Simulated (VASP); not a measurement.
# Ba7Hf8O23 (a cell with a defect) in VASP: notebook, part 2 of 2

VASP 6.6.1. The steps go on from the part before.

## 4. Relaxation of the atoms, PBEsol

Contents of INCAR:

```
SYSTEM = Ba7Hf8O23
ALGO = Normal ; EDIFF = 1E-7
EDIFFG = -0.03 ; ENCUT = 520
GGA = PS ; GGA_COMPAT = .False.
IBRION = 2 ; ISIF = 2
ISMEAR = -1 ; ISYM = -1
LASPH = .True. ; LCHARG = .False.
LREAL = Auto ; LWAVE = .False.
NELM = 120 ; NELMIN = 4
NSW = 100 ; PREC = Accurate
SIGMA = 0.05
```

Contents of KPOINTS:

```
explicit points
1
Reciprocal
  0.25000000   0.25000000   0.25000000 1
```

Contents of POSCAR:

```
Ba7Hf8O23
1.0
    8.3151870000      0.0000000000      0.0000000000
    0.0000000000      8.3151870000      0.0000000000
    0.0000000000      0.0000000000      8.3151870000
Ba Hf O
7 8 23
Direct
    0.9985180000      0.0020400000      0.9994660000
    0.0021310000      0.9994930000      0.4990680000
    0.9993180000      0.5029690000      0.9962980000
    0.9980340000      0.5027880000      0.5044370000
    0.4982580000      0.0048920000      0.0044740000
    0.4983190000      0.0006090000      0.4964210000
    0.5009900000      0.4998670000      0.9960720000
    0.2506440000      0.2537960000      0.2523480000
    0.2520740000      0.2483260000      0.7476060000
    0.2499530000      0.7444960000      0.2466940000
    0.2497540000      0.7505160000      0.7497790000
    0.7531540000      0.2515670000      0.2527460000
    0.7488350000      0.2511640000      0.7518940000
    0.7488260000      0.7465870000      0.2540320000
    0.7509390000      0.7508900000      0.7504020000
    0.2486070000      0.2511670000      0.4965340000
    0.2480650000      0.7494840000      0.0030480000
    0.2500760000      0.7473800000      0.4992030000
    0.7516820000      0.2513930000      0.9993670000
    0.7479410000      0.2480150000      0.4978840000
    0.7471350000      0.7496330000      0.0008460000
    0.7512340000      0.7478260000      0.5004580000
    0.9963570000      0.2488660000      0.2461060000
    0.0017580000      0.2502230000      0.7533870000
    0.9989010000      0.7476870000      0.2541150000
    0.9974730000      0.7489720000      0.7509830000
    0.5025920000      0.2479720000      0.2547120000
    0.5002460000      0.2537330000      0.7501780000
    0.5002920000      0.7546710000      0.2508440000
    0.4981520000      0.7533320000      0.7484160000
    0.2501960000      0.0041430000      0.2491100000
    0.2514330000      0.0034940000      0.7515120000
    0.2501780000      0.4965400000      0.2465660000
    0.2504550000      0.5018240000      0.7527270000
    0.7501630000      0.9994600000      0.2525240000
    0.7508210000      0.0005660000      0.7486550000
    0.7486530000      0.4989620000      0.2490630000
    0.7508570000      0.4985430000      0.7489810000
```

The run is started by

```sh
$ cat potpaw_PBE.64/Ba_sv/POTCAR potpaw_PBE.64/Hf_pv/POTCAR potpaw_PBE.64/O/POTCAR > POTCAR
$ mpirun -np 1 vasp_std > vasp.out
```

Run time: 46 min. Hardware: 1 thread of Intel Xeon 6975P-C (Granite Rapids), shared host; peak memory 0.69 GiB.

The run converged. Its results:

```yaml
Free_energy: -347.1783 eV
Energy_gained_by_relaxing: 79.6 meV/atom
Ionic_steps: 26
Pressure_after_relaxing: -1.7 GPa
Largest_force_after_relaxing: 0.017 eV/Å
Band_gap_on_the_k_mesh: 2.91 eV
```

Forces on the atoms (eV/Å):
```
Ba  -0.006 -0.007  0.000
Ba  -0.002 -0.001  0.000
Ba  -0.001  0.003  0.000
Ba   0.003 -0.005  0.000
Ba   0.001  0.001 -0.001
Ba  -0.005  0.002 -0.001
Ba   0.001  0.000 -0.003
Hf  -0.002 -0.002  0.016
Hf   0.001 -0.005 -0.009
Hf   0.002  0.002  0.005
Hf   0.001  0.001  0.000
Hf  -0.009 -0.001 -0.004
Hf  -0.004  0.003 -0.002
Hf   0.005 -0.002  0.000
Hf   0.006  0.001 -0.005
O    0.013  0.005 -0.008
O   -0.004  0.001 -0.002
O    0.000 -0.002 -0.004
O    0.004 -0.004  0.007
O   -0.003 -0.002  0.000
O    0.005  0.000  0.002
O   -0.003  0.000  0.007
O    0.011 -0.003  0.009
O    0.008 -0.002 -0.011
O   -0.010  0.005 -0.003
O    0.005  0.000  0.003
O    0.008  0.000 -0.008
O    0.004 -0.006  0.004
O   -0.002 -0.003 -0.003
O   -0.012 -0.001  0.007
O    0.001  0.008  0.005
O   -0.002  0.008 -0.004
O   -0.010  0.002  0.001
O   -0.003  0.002  0.004
O   -0.004  0.004 -0.006
O    0.003 -0.001  0.003
O    0.002  0.004 -0.005
O    0.000 -0.006  0.003
```

Stress tensor (GPa, compression positive):
```
-2.39 -0.61 -0.43
-0.61 -2.38 -0.43
-0.43 -0.43 -0.48
```

Step by step:
```
step  energy change (eV)  largest force (eV/Å)  pressure (GPa)
   1              0.0000                5.3899           -2.30
   2             -1.9525                3.8188           -0.38
   3             -2.3145                0.9752           -1.20
   4             -2.6753                1.0337           -1.24
   5             -2.7603                1.6402           -1.13
   6             -2.8778                1.7191           -1.38
   7             -2.8874                1.1201           -1.35
   8             -2.9441                0.5430           -1.59
   9             -2.9458                0.3878           -1.56
  10             -2.9786                0.1943           -1.61
  11             -2.9926                0.4545           -1.65
  12             -3.0097                0.2178           -1.72
  13             -3.0099                0.1699           -1.72
  14             -3.0152                0.2287           -1.74
  15             -3.0152                0.2559           -1.74
  16             -3.0186                0.0978           -1.75
  17             -3.0186                0.0898           -1.75
  18             -3.0204                0.0429           -1.75
  19             -3.0207                0.0718           -1.75
  20             -3.0221                0.0335           -1.74
  21             -3.0223                0.0414           -1.74
  22             -3.0226                0.0567           -1.75
  23             -3.0226                0.0540           -1.75
  24             -3.0228                0.0435           -1.75
  25             -3.0228                0.0442           -1.75
  26             -3.0230                0.0165           -1.75
```

Final structure:
```
CELL_PARAMETERS angstrom
8.31519 0.00000 0.00000
0.00000 8.31519 0.00000
0.00000 0.00000 8.31519
ATOMIC_POSITIONS crystal
Ba 0.99105 0.99157 0.99906
Ba 0.99255 0.99284 0.50032
Ba 0.99057 0.50781 0.00036
Ba 0.98386 0.50655 0.50028
Ba 0.50733 0.99113 0.00028
Ba 0.50593 0.98448 0.50022
Ba 0.50757 0.50795 0.00143
Hf 0.25311 0.25379 0.26881
Hf 0.25333 0.25415 0.73149
Hf 0.25109 0.74706 0.24926
Hf 0.25140 0.74669 0.75088
Hf 0.74673 0.25153 0.24946
Hf 0.74618 0.25189 0.75103
Hf 0.74574 0.74625 0.25371
Hf 0.74541 0.74597 0.74659
O 0.24388 0.24632 0.50013
O 0.24831 0.75546 0.00012
O 0.24319 0.76299 0.50015
O 0.75416 0.24873 0.00019
O 0.76314 0.24375 0.50026
O 0.75018 0.75084 0.00029
O 0.75763 0.75818 0.50026
O 0.00714 0.25004 0.23351
O 0.00793 0.25029 0.76773
O 0.99992 0.74997 0.25174
O 0.99981 0.75083 0.74890
O 0.49417 0.24525 0.22212
O 0.49488 0.24658 0.77723
O 0.49911 0.75939 0.24468
O 0.49918 0.75951 0.75581
O 0.24888 0.00766 0.23431
O 0.25000 0.00847 0.76645
O 0.24581 0.49462 0.22088
O 0.24583 0.49557 0.77763
O 0.75054 0.00023 0.25187
O 0.75008 0.00038 0.74893
O 0.75825 0.49951 0.24471
O 0.75916 0.49966 0.75588
```

Levels at points of the mesh, in eV from the valence-band top:
| k point | band 142 | band 143 | band 144 | band 145 | band 146 | band 147 |
| --- | --- | --- | --- | --- | --- | --- |
| (0.25, 0.25, 0.25) | -0.09 | -0.03 | 0.00 | 2.91 | 4.32 | 4.36 |

Caveat: the PAW data sets were made with another functional, which shifts forces and pressure a little; spin-orbit coupling is left out, which moves the levels of the heavy elements.

## 5. The runs side by side

```tsv
task	level	cell	grid for exact exchange (PRECFOCK)	share of exact exchange	screening parameter	gap on the mesh (eV)	pressure (GPa)	largest force (eV/Å)
single point	PBEsol	as given, atomic positions A	-	-	-	2.99	-1.8	0.11
single point	HSE06	as given, atomic positions A	Fast	0.25	0.2079 1/Å	4.43	-1.0	0.18
relaxation of the atoms	PBEsol	atoms relaxed, atomic positions B	-	-	-	2.91	-1.7	0.02
```

Alike in all rows: potentials or basis VASP PAW PBE potentials, release 64 (Ba_sv, Hf_pv, O); no spin polarisation; k mesh 1 × 1 × 1, shifted; cutoff (eV) 520; smearing fermi-dirac 0.05 eV.

Caveats: the PAW data sets were made with another functional, which shifts forces and pressure a little; spin-orbit coupling is left out, which moves the levels of the heavy elements.

Total energies depend on the potentials used, so only differences within one code and one set of settings carry meaning.
